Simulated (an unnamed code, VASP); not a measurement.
**One calculation of LiNbO, two programs**

Contents of INCAR:

```
ALGO = Normal
EDIFF = 1E-7
EDIFFG = -0.01
ENCUT = 600
GGA = PE
IBRION = 2
ISIF = 3
ISMEAR = 0
LASPH = True
LCHARG = False
LREAL = False
LWAVE = False
NELM = 100
NSW = 100
PREC = Accurate
SIGMA = 0.1
```

Contents of KPOINTS:

```
k-points
0
Gamma
  18 18 12
```

File POSCAR:

```
LiNbO
1.0
    3.5233841600      0.0000000000      0.0000000000
   -1.7616920800      3.0513401900      0.0000000000
    0.0000000000      0.0000000000      3.7811810100
Li Nb O
1 1 1
Direct
    0.6666666700      0.3333333300      0.0000000000
    0.3333333300      0.6666666700      0.5000000000
    0.0000000000      0.0000000000      0.5000000000
```

Input for the unnamed code:

```yaml
crystal:
  lattice:
    - [3.52338416, 0.0, 0.0]
    - [-1.76169208, 3.05134019, 0.0]
    - [0.0, 0.0, 3.78118101]
  atoms:
    - { symbol: Li, position: [0.66666667, 0.33333333, 0.0] }
    - { symbol: Nb, position: [0.33333333, 0.66666667, 0.5] }
    - { symbol: O, position: [0.0, 0.0, 0.5] }
basis:
  ecutwfc: 420
kpoints:
  mp_grid: { grid: [18, 18, 12] }
hamiltonian:
  xc: pbe
scf:
  occupations: { method: gaussian, width: 0.1 }
output:
  forces: true
  stress: true
  eigenvalues: true
  write_density: true
  write_potential: true
  elf: true
  volumetric_format: npy
relax:
  adjacent_minimum: "off"
  f_tol: 0.01
  max_steps: 80
  cell: { stress_tol: 0.05 }
```

Change from the starting cell: species swapped into the CaGaSi type (P-6m2, No. 187).

Alike in both runs: task relaxation of cell and atoms; functional PBE; k mesh 18 × 18 × 12; occupations gaussian, width 0.1 eV; no spin polarisation.

|  | VASP | unnamed code |
| --- | --- | --- |
| version | VASP 6.6.1 | unnamed code |
| potentials or method | VASP PAW PBE potentials, release 64 (Li_sv, Nb_sv, O) | scalar-relativistic, plane waves, PAW |
| plane-wave cutoff (eV) | 600 | 420 |
| valence electrons in the cell | 22 | 22 |

The unnamed code gave:

- gap on the k mesh at the Fermi level, each at its own relaxed structure (eV): none
- relaxed volume (Å³/atom): 17.24
- relaxed length of the cell vector where the two differ most in proportion (Å): 5.084

Question: Estimate VASP's values.

Answer: gap on the k mesh at the Fermi level, each at its own relaxed structure (eV): none; relaxed volume (Å³/atom): 16.28; relaxed length of the cell vector where the two differ most in proportion (Å): 4.778.

A gap of «none» marks a metal or a gap that the smearing closes. One of these differences is far larger than is usual between the two programs; its cause wasn't traced.

Noted on VASP's run: the cutoff is under 1.25 times that of the potentials, so the pressure is a little rough; the volume moved by over 15 %.

How long it took:

- unnamed code: 7.1 min of wall time on 1 thread of an Intel Xeon Platinum 8259CL (Skylake/Cascade Lake), started by `dft run input.yaml --threads 1 --pin off --max-ram 2560MiB --backend cpu --events-out ev --progress --plain --runs-dir out`.

Each run was timed once on a host shared with other jobs, which can slow it. The unnamed code's time covers its whole relaxation, of 18 steps. The unnamed code was a development build. These times show the scale of the cost.
